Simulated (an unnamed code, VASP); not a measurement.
**SiO2 in VASP and in the unnamed code**

```xyz
6
Lattice="-2.4733 2.4733 3.6564 2.4733 -2.4733 3.6564 2.4733 2.4733 -3.6564" Properties=species:S:1:pos:R:3 pbc="T T T"
Si    0.0000    0.0000    0.0000
Si    0.0000    2.4733    1.8282
O     1.2367    2.9588    2.7423
O     0.4855    1.2367    0.9141
O    -1.2367    1.9879    2.7423
O    -0.4855    3.7100    0.9141
```

Alike in both runs: functional r2SCAN; k mesh 8 × 8 × 8; occupations gaussian, width 0.02 eV; no spin polarisation.

The unnamed code relaxed the structure, and its values are those at the end. VASP's run is a single point on that final structure, the one shown.

|  | VASP | unnamed code |
| --- | --- | --- |
| version | VASP 6.6.1 | unnamed code |
| potentials or method | VASP PAW PBE potentials, release 64 (Si, O) | scalar-relativistic, plane waves, PAW |
| plane-wave cutoff (eV) | 520 | 500 |
| valence electrons in the cell | 32 | 32 |

|  | VASP | unnamed code | unnamed code less VASP |
| --- | --- | --- | --- |
| gap on the k mesh at the Fermi level (eV) | 6.55 | 6.56 | +0.001 |
| least direct gap on the mesh (eV) | 6.55 | 6.56 | +0.001 |
| pressure (GPa) | 0.2 | 0.0 | -0.18 |

VASP's potentials were made for PBE, not for r2SCAN.

How long it took:

- unnamed code: 203 s of wall time on 1 thread of an Arm Neoverse V1, started by `dft run input.yaml --threads 1 --pin off --max-ram 2560MiB --backend cpu --events-out ev --progress --plain --runs-dir out`.

Each run was timed once on a shared host, so it is rough. The unnamed code's time covers its whole relaxation, of 7 steps. The unnamed code was a development build.
